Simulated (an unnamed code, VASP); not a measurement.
**One calculation of BN, two programs**

```xyz
2
Lattice="0.0000 1.7619 1.7619 1.7619 0.0000 1.7619 1.6712 1.6712 0.0907" Properties=species:S:1:pos:R:3 pbc="T T T"
B     0.0000    0.0000    0.0000
N     2.5748    2.5748    2.7108
```

Alike in both runs: task single point; functional LDA; k mesh 12 × 12 × 12; occupations gaussian, width 0.05 eV; no spin polarisation.

|  | VASP | unnamed code |
| --- | --- | --- |
| version | VASP 6.6.1 | unnamed code |
| potentials or method | VASP PAW LDA potentials, release 64 (B, N) | scalar-relativistic, plane waves, PAW |
| plane-wave cutoff (eV) | 600 | 520 |
| valence electrons in the cell | 8 | 8 |

```csv
,VASP,unnamed code,unnamed code less VASP
gap on the k mesh at the Fermi level (eV),4.20,4.22,+0.018
least direct gap on the mesh (eV),8.50,8.51,+0.011
rms of the force components (eV/Å),0.807,0.797,-0.0095
```

The unnamed code warns that its potentials were made for another functional, while VASP's fit it. LDA's correlation is that of Perdew and Zunger in VASP and of Perdew and Wang (1992) in the unnamed code. Atom by atom the forces differ by 0.010 eV/Å (rms over components).

How long it took:

|  | VASP | unnamed code |
| --- | --- | --- |
| wall time | not given | 4.6 s |
| run on | 1 core | 1 thread |
| processor | AMD EPYC 7R13 | Arm Neoverse N1 |
| launch command | `mpirun -np 1 vasp_std > vasp.out` | `dft run input.yaml --threads 1 --pin off --max-ram 2048MiB --backend cpu --events-out ev --progress --plain --runs-dir out` |

Each run was timed once on a shared host, so it is rough. A time includes anything else that the run computed. The unnamed code was a development build. These times show the scale of the cost.
